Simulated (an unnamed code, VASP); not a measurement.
**KF: VASP beside the unnamed code**

INCAR

```
ALGO = Normal
EDIFF = 1E-7
EDIFFG = -0.01
ENCUT = 600
GGA = PS
IBRION = 2
ISIF = 3
ISMEAR = 0
LASPH = True
LCHARG = False
LREAL = False
LWAVE = False
NELM = 60
NSW = 80
PREC = Accurate
SIGMA = 0.02
```

The input KPOINTS:

```
k-points
0
Gamma
  8 8 8
```

File POSCAR:

```
KF
1.0
    0.0000000000      2.9229769595      2.9229769595
    2.9229769595      0.0000000000      2.9229769595
    2.9229769595      2.9229769595      0.0000000000
K F
1 1
Direct
    0.0000000000      0.0000000000      0.0000000000
    0.5000000000      0.5000000000      0.5000000000
```

Input for the unnamed code:

```yaml
crystal:
  lattice:
    - [0.0, 2.9229769595, 2.9229769595]
    - [2.9229769595, 0.0, 2.9229769595]
    - [2.9229769595, 2.9229769595, 0.0]
  atoms:
    - { symbol: K, position: [0.0, 0.0, 0.0] }
    - { symbol: F, position: [0.5, 0.5, 0.5] }
basis:
  ecutwfc: 420
kpoints:
  mp_grid: { grid: [8, 8, 8] }
hamiltonian:
  xc: pbesol
scf:
  occupations: { method: gaussian, width: 0.02 }
output:
  forces: true
  stress: true
  eigenvalues: true
relax:
  adjacent_minimum: "off"
  f_tol: 0.01
  max_steps: 60
  cell: { stress_tol: 0.1 }
```

Alike in both runs: task relaxation of cell and atoms; functional PBEsol; k mesh 8 × 8 × 8; occupations gaussian, width 0.02 eV; no spin polarisation.

```csv
,VASP,unnamed code
version,VASP 6.6.1,unnamed code
potentials or method,"VASP PAW PBE potentials, release 64 (K_sv, F)","scalar-relativistic, plane waves, PAW"
plane-wave cutoff (eV),600,420
valence electrons in the cell,16,16
```

|  | VASP | unnamed code | unnamed code less VASP |
| --- | --- | --- | --- |
| gap on the k mesh at the Fermi level, each at its own relaxed structure (eV) | 6.13 | 6.15 | +0.025 |
| relaxed volume (Å³/atom) | 18.73 | 18.68 | -0.047 |
| relaxed length of the cell vector where the two differ most in proportion (Å) | 3.756 | 3.753 | -0.0031 |

VASP's potentials were made for PBE, not for PBEsol.

Noted on VASP's run: the volume moved by over 15 %.
